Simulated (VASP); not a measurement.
## MgSe: single point with PBE

The system is MgSe.

```
Mg Se
1.0
     4.51625    0.00000    0.00000
     0.00000    4.51625    0.00000
     0.00000    0.00000    6.21403
Mg Se
2 2
Direct
  0.00000 0.00000 0.00000
  0.50000 0.50000 0.00000
  0.50000 0.00000 0.78554
  0.00000 0.50000 0.21446
```

This cell differs from its parent crystal: atoms taken out.

```json
{
 "Program": "VASP 6.6.1",
 "Task": "single point",
 "Functional": "PBE",
 "Potentials or basis": "VASP PAW PBE potentials, release 64 (Mg, Se)",
 "Cutoff": "600 eV",
 "k mesh": "4 × 4 × 4",
 "Occupations": "gaussian, width 0.1 eV",
 "Spin": "no spin polarisation",
 "Dipole correction": "no",
 "Further INCAR settings": "ALGO = Normal; EDIFF = 1e-06; NBANDS = 16"
}
```

```
Pressure               : 0.0 GPa
Largest force          : 0.040 eV/Å
Band gap on the k mesh : 2.92 eV (least direct gap 2.94 eV)
```

Forces in eV/Å, atoms in the order of the input:
```
Mg   0.000  0.000  0.000
Mg   0.000  0.000  0.000
Se   0.000  0.000  0.040
Se   0.000  0.000 -0.040
```

Stress tensor (GPa, compression positive):
```
 0.08  0.00  0.00
 0.00  0.08  0.00
 0.00  0.00 -0.27
```

Levels at points of the mesh, in eV from the valence-band top:
```tsv
k point	band 6	band 7	band 8	band 9	band 10	band 11
(0.00, 0.00, 0.00)	-0.19	-0.19	-0.03	2.92	3.86	3.96
(0.50, 0.00, 0.00)	-0.79	-0.45	-0.45	4.67	4.67	6.31
(0.50, 0.50, 0.00)	-0.92	-0.85	-0.85	4.16	4.16	5.78
(0.00, 0.00, 0.50)	-0.72	-0.31	-0.31	4.13	4.18	4.35
(0.50, 0.00, 0.50)	-0.78	-0.09	-0.09	4.19	4.19	6.30
(0.50, 0.50, 0.50)	-1.16	-1.00	-1.00	5.07	5.07	6.82
```

Run time: 58 s on 1 thread of Intel Xeon 8259CL, on a shared host, peak memory 0.25 GiB.

Caveat: the cell differs from its parent crystal (atoms taken out). A k mesh can miss the band edges.
